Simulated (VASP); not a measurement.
Here is a VASP 6.6.1 calculation.

File INCAR:

```
SYSTEM = Li
PREC = Accurate
ENCUT = 600
EDIFF = 1E-6
ISMEAR = 0
SIGMA = 0.1
LREAL = .False.
LASPH = .True.
NELM = 80
ALGO = Normal
ISIF = 3
LWAVE = .False.
LCHARG = .False.
GGA = PE
IBRION = 2
NSW = 90
EDIFFG = -0.04
```

Contents of KPOINTS:

```
Automatic mesh
0
Gamma
  4 4 4
  0 0 0
```

POSCAR

```
Li
1.0
    4.3752163700      0.0000000000      0.0000000000
    0.0000000000      4.3752163700      0.0000000000
    0.0000000000      0.0000000000      4.4615666800
Li
4
Direct
    0.9014523300      0.6626410300      0.0000000000
    0.3373589700      0.9014523300      0.5000000000
    0.0985476700      0.3373589700      0.0000000000
    0.6626410300      0.0985476700      0.5000000000
```

Potentials or basis: VASP PAW PBE potentials, release 64 (Li_sv).

Launch:

```sh
$ cat potpaw_PBE.64/Li_sv/POTCAR > POTCAR
$ mpirun -np 1 vasp_std > vasp.out
```

**Question.** Estimate the relaxed cell.

**Answer.** a = 4.694 Å, b = 4.694 Å, c = 3.650 Å, α = 90.00°, β = 90.00°, γ = 90.00°.

**Question.** Predict the relaxed volume.

**Answer.** 20.10 Å³/atom.

Step by step:
```csv
step,energy change (eV),largest force (eV/Å),pressure (GPa),volume (Å³)
1,0.0000,3.0485,1.03,85.41
2,-1.5448,1.6285,0.43,87.00
3,-2.5256,0.6731,0.20,88.90
4,-2.6770,0.6131,0.11,89.62
5,-2.7181,0.6472,0.14,90.12
6,-2.7219,0.6681,0.15,90.30
7,-2.8444,0.5401,-0.35,90.85
8,-3.0631,0.2155,-1.43,92.46
9,-2.9722,0.2857,-1.66,95.52
10,-3.1009,0.0311,-1.79,93.61
11,-3.1695,0.0996,-0.44,83.41
12,-3.1698,0.1077,-0.34,82.84
13,-3.1805,0.0644,-0.22,81.92
14,-3.1871,0.0377,0.03,80.41
```

Caveat: the cutoff is under 1.25 times the usual one of these potentials, so pressure, stress and relaxed cells hold a basis-set (Pulay) error; a cell axis changed by over 15 % at a fixed basis, so the end point is rough.

The PBE cell relaxation behind this (4 atoms in its input) took 2.1 min of wall time on one MPI rank of Intel Xeon 6975P-C (Granite Rapids). The host was shared, so the time is rough.
